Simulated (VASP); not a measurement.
Wanted: the native input for a VASP 6.6.1 run.

| Item | Value |
| --- | --- |
| Task | single point |
| Functional | r2SCAN |
| Potentials or basis | VASP PAW PBE potentials, release 64 (Cd, Te) |
| Cutoff | 520 eV |
| k mesh | 6 × 6 × 6 |
| Occupations | gaussian, width 0.01 eV |
| Spin | no spin polarisation |
| Dipole correction | no |
| Further INCAR settings | ALGO = Normal; EDIFF = 1e-06; NBANDS = 16 |

Crystal: CdTe.

```
Cd Te
1.0
     0.01640    3.27996    3.27996
     3.27996    0.01640    3.27996
     3.29635    3.29635    0.00000
Cd Te
1 1
Direct
  0.00098 0.00098 0.99902
  0.24902 0.24902 0.25098
```

This cell differs from its parent crystal: shear xy strain +1.0%.

These files were run (other wordings do the same):

POSCAR

```
CdTe
1.0
    0.0163997756      3.2799551159      3.2799551159
    3.2799551159      0.0163997756      3.2799551159
    3.2963548915      3.2963548915      0.0000000000
Cd Te
1 1
Direct
    0.0009837482      0.0009837482     -0.0009837482
    0.2490162518      0.2490162518      0.2509837482
```

INCAR.step1

```
  PREC = Accurate
  ENCUT = 520
  ISMEAR = 0
  SIGMA = 0.01
  LREAL = False
  LASPH = True
  NELM = 80
  NBANDS = 16
  GGA = PE
  ALGO = Normal
  EDIFF = 1E-4
  LWAVE = True
  LCHARG = False
```

INCAR.step2

```
  PREC = Accurate
  ENCUT = 520
  EDIFF = 1E-6
  ISMEAR = 0
  SIGMA = 0.01
  LREAL = False
  LASPH = True
  NELM = 80
  ALGO = Normal
  ISIF = 2
  LWAVE = False
  LCHARG = True
  METAGGA = R2SCAN
  LMIXTAU = True
  LELF = True
  LVHAR = True
  NBANDS = 16
  ISTART = 1
```

KPOINTS

```
Automatic mesh
0
Gamma
  6 6 6
```

Potentials or basis: VASP PAW PBE potentials, release 64 (Cd, Te).

Run with:

```console
$ cat potpaw_PBE.64/Cd/POTCAR potpaw_PBE.64/Te/POTCAR > POTCAR
$ cp INCAR.step1 INCAR
$ mpirun -np 1 vasp_std > vasp.out
$ cp INCAR.step2 INCAR
$ mpirun -np 1 vasp_std > vasp.out
```

Results of the run:

```yaml
Pressure: 0.1 GPa
Band_gap_on_the_k_mesh: 1.13 eV
```

Caveat: the cell differs from its parent crystal (shear xy strain +1.0%); the PAW data sets were made with another functional, which shifts forces and pressure a little; spin-orbit coupling is left out, which moves the levels of the heavy elements.

Run time: 3 min on 1 thread of Intel(R) Xeon(R) Platinum 8259CL CPU @ 2.50GHz (Skylake/Cascade Lake), on a shared host, peak memory 0.24 GiB.
